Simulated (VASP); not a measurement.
Set up this calculation in VASP 6.6.1, as the native input.

| Property | Result |
| --- | --- |
| Task | single point |
| Functional | LDA |
| Potentials or basis | VASP PAW LDA potentials, release 64 (Na_pv, V_sv, S) |
| Cutoff | 520 eV |
| k mesh | 11 × 11 × 11 |
| Occupations | fermi-dirac, width 0.03 eV |
| Spin | no spin polarisation |
| Dipole correction | no |
| Further INCAR settings | ALGO = Normal; EDIFF = 1e-07; NBANDS = 24 |

The structure of NaVS2 lies in POSCAR:

```
NaVS2
1.0
    1.6420070644      0.9480132207      5.8962327017
   -1.6420070644      0.9480132207      5.8962327017
    0.0000000000     -1.8960264413      5.8962327017
Na V S
1 1 2
Direct
    0.5000000000      0.5000000000      0.5000000000
    0.0000000000      0.0000000000      0.0000000000
    0.2643788700      0.2643788700      0.2643788700
    0.7356211300      0.7356211300      0.7356211300
```

These files were run (other wordings do the same):

INCAR

```
PREC     = Accurate       # precision mode
ENCUT    = 520            # plane-wave cutoff, eV
EDIFF    = 1E-7           # SCF threshold, eV
ISMEAR   = -1             # smearing method
SIGMA    = 0.03           # smearing width, eV
LREAL    = False          # projectors in reciprocal space
LASPH    = True           # aspherical terms in the spheres
NELM     = 100            # most SCF steps
ALGO     = Normal         # electronic algorithm
ISIF     = 2              # what is computed and relaxed
LWAVE    = False          # write WAVECAR
LCHARG   = True           # write CHGCAR
GGA      = CA             # functional
LELF     = True           # ELF
LVHAR    = True         
NBANDS   = 24             # bands
```

KPOINTS

```
regular mesh
0
Gamma
  11 11 11
```

Potentials or basis: VASP PAW LDA potentials, release 64 (Na_pv, V_sv, S).

The run is started by

```bash
$ cat potpaw_LDA.64/Na_pv/POTCAR potpaw_LDA.64/V_sv/POTCAR potpaw_LDA.64/S/POTCAR > POTCAR
$ mpirun -np 1 vasp_std > vasp.out
```

Results of the run:

```yaml
Pressure: 20.7 GPa
Largest_force: 1.880 eV/Å
Band_gap_on_the_k_mesh: zero (bands 16 and 17 overlap by 0.75 eV)
```

Caveat: the cell stands under pressure; the run has no spin polarisation; forces of over 1 eV/Å act on the atoms, so gaps and moduli don't describe the material at rest.

It took 4.1 min on 1 thread of Intel(R) Xeon(R) 6975P-C (Granite Rapids), with other jobs on the host, peak memory 0.38 GiB.
